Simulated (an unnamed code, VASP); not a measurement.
**Two plane-wave programs on Au**

```xyz
1
Lattice="0.0000 2.0238 2.0238 2.0238 0.0000 2.0238 2.0238 2.0238 0.0000" Properties=species:S:1:pos:R:3 pbc="T T T"
Au    0.0000    0.0000    0.0000
```

Alike in both runs: functional LDA; k mesh 14 × 14 × 14; occupations gaussian, width 0.1 eV; no spin polarisation.

The unnamed code relaxed the structure, and its values are those at the end. VASP's run is a single point on that final structure, the one shown.

|  | VASP | unnamed code |
| --- | --- | --- |
| version | VASP 6.6.1 | unnamed code |
| potentials or method | VASP PAW LDA potentials, release 64 (Au), cutoff 520 eV | scalar-relativistic, plane waves, PAW |
| valence electrons in the cell | 11 | 19 |

```csv
,VASP,unnamed code,unnamed code less VASP
gap on the k mesh at the Fermi level (eV),none,none,-
pressure (GPa),0.6,0.0,-0.53
```

LDA's correlation is that of Perdew and Zunger in VASP and of Perdew and Wang (1992) in the unnamed code. A gap of «none» marks a metal or a gap that the smearing closes. VASP's potentials hold 11 valence electrons a cell and the unnamed code's 19, so a difference there can come from the potentials and not from the codes.

Neither program's run includes spin-orbit coupling.

Time and hardware:

|  | unnamed code | VASP |
| --- | --- | --- |
| wall time | 1.4 s | not given |
| run on | 4 threads | 1 core |
| processor | Intel Xeon 6975P-C (Granite Rapids) | Intel Xeon 6975P-C (Granite Rapids) |
| launch command | `dft run input.yaml --threads 4 --pin off --max-ram 10240MiB --backend cpu --events-out ev --progress --plain --runs-dir out` | `mpirun -np 1 vasp_std > vasp.out` |

Each run was timed once on a host shared with other jobs, which can slow it. The unnamed code's time covers its whole relaxation, of 5 steps. The unnamed code was a development build. These times show the scale of the cost.
